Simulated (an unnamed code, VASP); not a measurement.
## One calculation of AgCl, two programs

File INCAR:

```
SYSTEM = AgCl
ALGO = Normal ; EDIFF = 1E-8
ENCUT = 520 ; GGA = CA
ISIF = 2 ; ISMEAR = -1
LASPH = .True. ; LCHARG = .False.
LEFG = .True. ; LREAL = .False.
LWAVE = .False. ; NBANDS = 16
NELM = 100 ; PREC = Accurate
SIGMA = 0.01
```

Contents of KPOINTS:

```
k-points
0
Gamma
  9 9 9
  0 0 0
```

File POSCAR:

```
AgCl
1.0
    0.0000000000      2.7731500000      2.7731500000
    2.7731500000      0.0000000000      2.7731500000
    2.7731500000      2.7731500000      0.0000000000
Ag Cl
1 1
Direct
    0.5000000000      0.5000000000      0.5000000000
    0.0000000000      0.0000000000      0.0000000000
```

Input for the unnamed code:

```yaml
crystal:
  lattice:
    - [0.0, 2.77315, 2.77315]
    - [2.77315, 0.0, 2.77315]
    - [2.77315, 2.77315, 0.0]
  atoms:
    - { symbol: Ag, position: [0.5, 0.5, 0.5] }
    - { symbol: Cl, position: [0.0, 0.0, 0.0] }
kpoints:
  mp_grid: { grid: [9, 9, 9] }
  band_path:
    path:
      - [0.0, 0.0, 0.0]
      - [0.5, 0.0, 0.5]
      - [0.625, 0.25, 0.625]
      - [0.375, 0.375, 0.75]
      - [0.0, 0.0, 0.0]
      - [0.5, 0.5, 0.5]
      - [0.5, 0.25, 0.75]
      - [0.5, 0.0, 0.5]
    npoints: 5
scf:
  occupations: { method: fermi_dirac, width: 0.01 }
hamiltonian:
  xc: lda
  pseudopotentials: { kind: paw }
output:
  forces: true
  stress: true
  eigenvalues: true
  efg: { contact_densities: true }
  write_density: true
  write_potential: true
  elf: true
  volumetric_format: npy
```

Alike in both runs: task electric field gradients; functional LDA; k mesh 9 × 9 × 9; occupations fermi-dirac, width 0.01 eV; no spin polarisation.

|  | VASP | unnamed code |
| --- | --- | --- |
| version | VASP 6.6.1 | unnamed code |
| potentials or method | VASP PAW LDA potentials, release 64 (Ag, Cl) | PAW with the unnamed code's default frozen-core files, scalar-relativistic |
| plane-wave cutoff (eV) | 520 | 420 |
| valence electrons in the cell | 18 | 26 |

|  | VASP | unnamed code | unnamed code less VASP |
| --- | --- | --- | --- |
| gap on the k mesh at the Fermi level (eV) | 0.69 | 0.66 | -0.027 |
| pressure (GPa) | -5.6 | -5.6 | +0.01 |

LDA's correlation is that of Perdew and Zunger in VASP and of Perdew and Wang (1992) in the unnamed code. VASP's potentials hold 18 valence electrons a cell and the unnamed code's 26, so a difference there can come from the potentials and not from the codes.

Cost of the runs:

- unnamed code: 2.6 s of wall time on 1 thread (processor not recorded), started by `dft run input.yaml --threads 1 --pin off --max-ram 2048MiB --backend cpu --events-out ev --progress --plain --runs-dir out`.

Each run was timed once on a host shared with other jobs, which can slow it. A time includes anything else that the run computed. The unnamed code was a development build.
